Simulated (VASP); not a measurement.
A run of VASP 6.6.1 is set up as follows.

INCAR

```
  PREC = Accurate
  ENCUT = 400
  EDIFF = 1E-6
  ISMEAR = 0
  SIGMA = 0.1
  LREAL = F
  LASPH = T
  NELM = 120
  ALGO = Normal
  ISIF = 2
  LWAVE = F
  LCHARG = F
  GGA = PS
  NBANDS = 10
  GGA_COMPAT = F
```

Contents of KPOINTS:

```
regular mesh
0
Gamma
  8 8 8
```

Contents of POSCAR:

```
Ir
1.0
    0.0000000000      3.6122277800      3.6122277800
    3.6122277800      0.0000000000      3.6122277800
    3.6122277800      3.6122277800      0.0000000000
Ir
1
Direct
    0.0000000000      0.0000000000      0.0000000000
```

Potentials or basis: VASP PAW PBE potentials, release 64 (Ir).

The run is started by

```bash
$ cat potpaw_PBE.64/Ir/POTCAR > POTCAR
$ mpirun -np 1 vasp_std > vasp.out
```

(1) What does it give for the pressure?

(2) Estimate the band gap on the k mesh.

Answers

(1) -2.5 GPa.

(2) zero (an odd number of electrons rules out a gap without spin polarisation).

Caveat: the PAW data sets were made with another functional, which shifts forces and pressure a little; spin-orbit coupling is left out, which moves the levels of the heavy elements.

Cost: the PBEsol single point behind this took 19 s (wall time) on one MPI rank of Intel Xeon 8481C. The host was shared with other jobs, which can slow a run.
